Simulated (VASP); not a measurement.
Wanted: the native input for a VASP 6.6.1 run.

```
Task                   : single point
Functional             : revPBE
Dispersion             : D3(BJ)
Potentials or basis    : VASP PAW PBE potentials, release 64 (Hf_pv, O, S, H)
Cutoff                 : 520 eV
k mesh                 : 1 × 1 × 1
Occupations            : gaussian, width 0.03 eV
Spin                   : no spin polarisation
Dipole correction      : no
Further INCAR settings : LREAL = Auto; ALGO = Normal; EDIFF = 1e-06; NBANDS = 349; NELMDL = -8
```

The structure of Hf27H2SO54 lies in POSCAR:

```
Hf27H2SO54
1.0
   10.7763073453      0.0000000000      0.0000000000
    5.3881536726      9.3325559200      0.0000000000
    0.0000000000      0.0000000000     22.8323484187
Hf O S H
27 54 1 2
Direct
    0.1111111100      0.1111111100      0.1416076300
    0.4444444400      0.1111111100      0.1416076300
    0.7777777800      0.1111111100      0.1416076300
    0.1111111100      0.4444444400      0.1416076300
    0.4444444400      0.4444444400      0.1416076300
    0.7777777800      0.4444444400      0.1416076300
    0.1111111100      0.7777777800      0.1416076300
    0.4444444400      0.7777777800      0.1416076300
    0.7777777800      0.7777777800      0.1416076300
    0.8880759900      0.2231915100      0.2671367700
    0.2220072700      0.2230863600      0.2671234500
    0.5552337600      0.2227538700      0.2669931700
    0.8913119900      0.5512360400      0.2678211200
    0.2269148100      0.5568400600      0.2698854800
    0.5498073200      0.5567271800      0.2693767400
    0.8898996800      0.8884345100      0.2681433300
    0.2227593000      0.8878052300      0.2670641400
    0.5549296900      0.8884628200      0.2680796100
   -0.0053734300      0.0024405200      0.3946007600
    0.3358385500      0.0027449200      0.3946327500
    0.6633921400      0.0061891400      0.3916867100
    0.0005081700      0.3322146800      0.3937393700
    0.3318406500      0.3295164900      0.3948600400
    0.6720676700      0.3291757900      0.3951054900
   -0.0048692900      0.6679624800      0.3966005200
    0.3220467200      0.6897533100      0.4029497700
    0.6691902000      0.6672804100      0.3960359600
    0.1096882700      0.1139564000      0.4280501300
    0.4450931300      0.1064344900      0.4285051900
    0.7815176400      0.1067930200      0.4287396300
    0.1097818400      0.4467939400      0.4275492000
    0.4830166100      0.3658479200      0.4489016800
    0.7768979700      0.4462604300      0.4281406600
    0.0918982300      0.7869179500      0.4264089500
    0.4537812300      0.7882246200      0.4264970500
    0.7828810100      0.7675836900      0.4310868200
    0.8888888900      0.2222222200      0.1737214900
    0.2222222200      0.2222222200      0.1737214900
    0.5555555600      0.2222222200      0.1737214900
    0.8888888900      0.5555555600      0.1737214900
    0.2222222200      0.5555555600      0.1737214900
    0.5555555600      0.5555555600      0.1737214900
    0.8888888900      0.8888888900      0.1737214900
    0.2222222200      0.8888888900      0.1737214900
    0.5555555600      0.8888888900      0.1737214900
    0.0012312900     -0.0012358500      0.3015154800
    0.3334151100     -0.0014599100      0.3015822200
    0.6638758900      0.0055595600      0.2966380900
    0.0018900300      0.3293996900      0.3009445300
    0.3296913200      0.3354281700      0.2997973800
    0.6676944500      0.3362160500      0.2999889600
    0.0151098700      0.6606256500      0.3044418600
    0.3310143900      0.6723269100      0.2951053200
    0.6569549400      0.6607468600      0.3041144300
    0.1109792400      0.1113291200      0.2351364500
    0.4419010100      0.1111960200      0.2354949200
    0.7800566300      0.1114216200      0.2355394900
    0.1081525400      0.4449657600      0.2355300600
    0.4454337900      0.4423477100      0.2353899500
    0.7802961700      0.4448698500      0.2354332200
    0.1071732300      0.7802699300      0.2347058900
    0.4456992800      0.7806015400      0.2344764500
    0.7807719300      0.7718465100      0.2390447500
    0.8862682200      0.2236175200      0.3627025600
    0.2230736500      0.2236719400      0.3626388000
    0.5550588900      0.2234358100      0.3603788400
    0.8881242900      0.5556669600      0.3603746800
    0.2553216100      0.5454608500      0.3697788600
    0.5337293200      0.5464853100      0.3706365000
    0.8775668000      0.8906190100      0.3603985000
    0.2221840000      0.8884100900      0.3649458600
    0.5658191600      0.8899385800      0.3602804900
    0.0000000000      0.0000000000      0.1094937700
    0.3333333300      0.0000000000      0.1094937700
    0.6666666700      0.0000000000      0.1094937700
    0.0000000000      0.3333333300      0.1094937700
    0.3333333300      0.3333333300      0.1094937700
    0.6666666700      0.3333333300      0.1094937700
    0.0000000000      0.6666666700      0.1094937700
    0.3333333300      0.6666666700      0.1094937700
    0.6666666700      0.6666666700      0.1094937700
    0.3294029100      0.6540008400      0.5137419400
    0.4618274900      0.6349824200      0.5231968900
    0.4423360600      0.4398715000      0.4802645600
```

These files were run (other wordings do the same):

INCAR

```
SYSTEM = Hf27H2SO54
ALGO = Normal
EDIFF = 1E-6
ENCUT = 520
GGA = RE
GGA_COMPAT = .FALSE.
ISIF = 2
ISMEAR = 0
IVDW = 12
LASPH = .TRUE.
LCHARG = .FALSE.
LREAL = Auto
LWAVE = .FALSE.
NBANDS = 349
NELM = 120
NELMDL = -8
PREC = Accurate
SIGMA = 0.03
```

KPOINTS

```
k-points
0
G
  1 1 1
  0 0 0
```

Potentials or basis: VASP PAW PBE potentials, release 64 (Hf_pv, O, S, H).

The run is started by

```console
$ cat potpaw_PBE.64/Hf_pv/POTCAR potpaw_PBE.64/O/POTCAR potpaw_PBE.64/S/POTCAR potpaw_PBE.64/H/POTCAR > POTCAR
$ mpirun -np 1 vasp_gam > vasp.out
```

Results of the run:

- Largest force: 0.813 eV/Å
- Band gap on the k mesh: 3.42 eV
- Dispersion energy per atom: -0.334 eV

Caveat: the k points lie up to 0.67 Å⁻¹ apart; there is no dipole correction, which matters where the two faces differ; the PAW data sets were made with another functional, which shifts forces and pressure a little; spin-orbit coupling is left out, which moves the levels of the heavy elements.

It took 91 min on 1 thread of Intel Xeon 8259CL (shared host), peak memory 2.1 GiB.
